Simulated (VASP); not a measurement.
Set up this calculation in VASP 6.6.1, as the native input.

```yaml
Task: single point
Functional: PBE
Potentials_or_basis: VASP PAW PBE potentials, release 64 (Cr_pv, O)
Cutoff: 600 eV
k_mesh: 24 × 24 × 24
Occupations: fermi-dirac, width 0.0612256 eV
Spin: no spin polarisation
Dipole_correction: no
Further_INCAR_settings: ALGO = Normal; EDIFF = 1e-06; NBANDS = 53
```

The structure of Cr2O3 lies in POSCAR:

```
Cr2O3
1.0
    4.6775192087      0.0000000000      0.0000000000
    0.0000000000      4.6775192087      0.0000000000
    0.0000000000      0.0000000000      4.6775192087
Cr O
4 6
Direct
    0.2500000000      0.2500000000      0.2500000000
    0.7500000000      0.7500000000      0.2500000000
    0.7500000000      0.2500000000      0.7500000000
    0.2500000000      0.7500000000      0.7500000000
    0.5000000000      0.0000000000      0.0000000000
    0.0000000000      0.5000000000      0.0000000000
    0.0000000000      0.0000000000      0.5000000000
    0.5000000000      0.5000000000      0.0000000000
    0.5000000000      0.0000000000      0.5000000000
    0.0000000000      0.5000000000      0.5000000000
```

One way to write it, as run:

INCAR

```
ALGO = Normal
EDIFF = 1E-6
ENCUT = 600
GGA = PE
GGA_COMPAT = False
ISIF = 2
ISMEAR = -1
KPAR = 4
LASPH = True
LCHARG = False
LREAL = False
LWAVE = False
NBANDS = 53
NELM = 120
PREC = Accurate
SIGMA = 0.06122561905347299
```

KPOINTS

```
k-points
0
Gamma
  24 24 24
```

Potentials or basis: VASP PAW PBE potentials, release 64 (Cr_pv, O).

Command:

```bash
$ cat potpaw_PBE.64/Cr_pv/POTCAR potpaw_PBE.64/O/POTCAR > POTCAR
$ mpirun -np 4 vasp_std > vasp.out
```

Results of the run:

```json
{"Pressure": "-11.6 GPa", "Band gap on the k mesh": "zero (bands 42 and 43 overlap by 0.16 eV)"}
```

Caveat: the cell stands under tension; the run has no spin polarisation; semilocal functionals often make such compounds metallic where correlation or magnetic order opens a gap, which also shifts bond lengths.

It took 14 min on 4 MPI ranks on AMD EPYC 7R13 Processor (Zen 3), with other jobs on the host, peak memory 1.8 GiB a rank.
